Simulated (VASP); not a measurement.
Crystal: GaP.

```
Ga P
1.0
    -0.02556    2.72709    2.72709
     2.72709   -0.02556    2.72709
     2.72709    2.72709   -0.02556
Ga P
1 1
Cartesian
  -0.0033 -0.0033 -0.0033
  1.3604 1.3604 1.3604
```

This cell differs from its parent crystal: epitaxial 111 strain +1.0%.

Base run:

| Item | Value |
| --- | --- |
| Program | VASP 6.6.1 |
| Functional | r2SCAN |
| Potentials or basis | VASP PAW PBE potentials, release 64 (Ga_d, P) |
| Cutoff | 520 eV |
| k mesh | 8 × 8 × 8 |
| Occupations | gaussian, width 0.01 eV |
| Spin | no spin polarisation |

Its results: band gap on the k mesh 1.77 eV (least direct gap 2.12 eV); pressure -1.4 GPa.

Problem. The run is repeated on the same cell with these changes: functional from r2SCAN to PBE; occupations from gaussian, width 0.01 eV to fermi-dirac, width 0.02 eV. What comes out?

Solution. Band gap on the k mesh 1.42 eV (least direct gap 1.62 eV); pressure 1.1 GPa.

Caveats: the PAW data sets were made with another functional, which shifts forces and pressure a little (at least some runs).

A k mesh can miss the band edges.

Wall times with 2 atoms in the input: PBE single point, 78 s; r2SCAN single point, 5.6 min. They ran on one MPI rank of Intel Xeon 8259CL. Launch command: `mpirun -np 1 vasp_std > vasp.out`. The times give a sense of scale, and aren't a controlled comparison. The hosts were shared with other jobs.
